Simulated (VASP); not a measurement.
# Y2C: single point with LDA

Y2C:

```
CELL_PARAMETERS angstrom
1.81242 1.04640 5.98800
-1.81242 1.04640 5.98800
0.00000 -2.09280 5.98800
ATOMIC_POSITIONS crystal
Y 0.27083 0.27083 0.22083
Y 0.74207 0.74207 0.74207
C 0.98710 0.98710 0.03710
```

This cell differs from its parent crystal: shortest bond scaled by 1.1.

| Property | Result |
| --- | --- |
| Program | VASP 6.6.1 |
| Task | single point |
| Functional | LDA |
| Potentials or basis | VASP PAW LDA potentials, release 64 (Y_sv, C) |
| Cutoff | 520 eV |
| k mesh | 10 × 10 × 10 |
| Occupations | fermi-dirac, width 0.05 eV |
| Spin | no spin polarisation |

```
Pressure               : -5.6 GPa
Largest force          : 1.295 eV/Å
Band gap on the k mesh : zero (bands 13 and 14 overlap by 0.19 eV)
```

Forces in eV/Å, atoms in the order of the input:
```
Y    0.000 -0.173  1.284
Y    0.000 -0.154 -0.827
C    0.000  0.327 -0.457
```

Stress tensor (GPa, compression positive):
```
-6.25  0.00  0.00
 0.00 -5.24 -0.21
 0.00 -0.21 -5.42
```

Levels at points of the mesh, in eV from the Fermi level:
```
           k point  band 11  band 12  band 13  band 14  band 15  band 16
(0.00, 0.00, 0.00)    -1.87    -1.17    -1.07     2.04     2.06     2.09
(0.50, 0.00, 0.00)    -1.48    -1.06    -0.22    -0.06     0.92     3.06
(0.00, 0.00, 0.50)    -1.57    -1.01    -0.19    -0.13     0.99     3.31
(0.50, 0.50, 0.00)    -1.42    -1.14    -0.45    -0.06     1.55     3.73
(0.50, 0.00, 0.50)    -1.34    -1.19    -0.29    -0.09     1.40     3.64
(0.50, 0.50, 0.50)    -1.09    -1.02    -0.42     0.79     2.25     2.28
```

Wall time 21 min on 1 thread of Intel Xeon 8259CL (shared host), peak memory 0.56 GiB.

Caveat: the cell differs from its parent crystal (shortest bond scaled by 1.1); the cell stands under tension; forces of over 1 eV/Å act on the atoms, so gaps and moduli don't describe the material at rest.
